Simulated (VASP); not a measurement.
Wanted: the native input for a VASP 6.6.1 run.

- Task: relaxation of the atoms
- Functional: PBE
- Potentials or basis: VASP PAW PBE potentials, release 64 (Si, C)
- Cutoff: 520 eV
- k mesh: 9 × 9 × 1
- Occupations: gaussian, width 0.05 eV
- Spin: collinear spin
- Starting moments: [0.0, 0.0, 0.0, 0.0, 0.0, 0.0, 2.0] μB
- Dipole correction: yes
- Atoms held fixed (from 0): [0, 1, 2, 3, 4, 5]
- Further INCAR settings: ALGO = Normal; EDIFF = 1e-06; IBRION = 2; EDIFFG = -0.025; NSW = 36
- Atoms held along some axes (from 0): atom 6 along a and b

The structure of Si6C lies in POSCAR:

```
Si6C
1.0
    3.8510822306      0.0000000000      0.0000000000
   -1.9255411153      3.3351350437      0.0000000000
    0.0000000000      0.0000000000     22.5320434164
Si C
6 1
Selective dynamics
Direct
    0.6666666667      0.3333333333      0.1775249553  F F F
    0.3333333333      0.6666666667      0.2130781056  F F F
    0.3333333333      0.6666666667      0.3187611699  F F F
    0.6666666667      0.3333333333      0.3526876073  F F F
    0.6666666667      0.3333333333      0.4598253220  F F F
    0.3333333333      0.6666666667      0.4896157536  F F F
    0.5000000000      1.0000000000      0.5465501281  F F T
```

One way to write it, as run:

INCAR

```
SYSTEM = Si6C
ALGO = Normal ; DIPOL = 0.5 0.5 0.365
EDIFF = 1E-6 ; EDIFFG = -0.025
ENCUT = 520 ; GGA = PE
IBRION = 2 ; IDIPOL = 3
ISIF = 2 ; ISMEAR = 0
ISPIN = 2 ; KPAR = 4
LASPH = .True. ; LCHARG = .False.
LDIPOL = .True. ; LORBIT = 11
LREAL = .False. ; LWAVE = .False.
MAGMOM = 0 0 0 0 0 0 2 ; NELM = 150
NSW = 36 ; PREC = Accurate
SIGMA = 0.05
```

KPOINTS

```
k-points
0
Gamma
  9 9 1
  0 0 0
```

Potentials or basis: VASP PAW PBE potentials, release 64 (Si, C).

Run with:

```sh
$ cat potpaw_PBE.64/Si/POTCAR potpaw_PBE.64/C/POTCAR > POTCAR
$ mpirun -np 4 vasp_std > vasp.out
```

Results of the run:

```
Energy gained by relaxing                             : 1.8 meV/atom
Ionic steps                                           : 3
Net moment                                            : 1.57 μB per cell
Site moments                                          : Si +0.21, +0.02, +0.05, +0.01, +0.04 (each value once); C +0.29 μB
Valence electrons inside the program's atomic spheres : Si 1.64, 1.67, 1.68, 1.77 (each value once); C 2.20
```

Caveat: a moment this small can come from the mesh or the smearing.

It took 6.7 min on 4 MPI ranks on Intel(R) Xeon(R) Platinum 8488C (Sapphire Rapids), on a shared host, peak memory 0.64 GiB a rank.
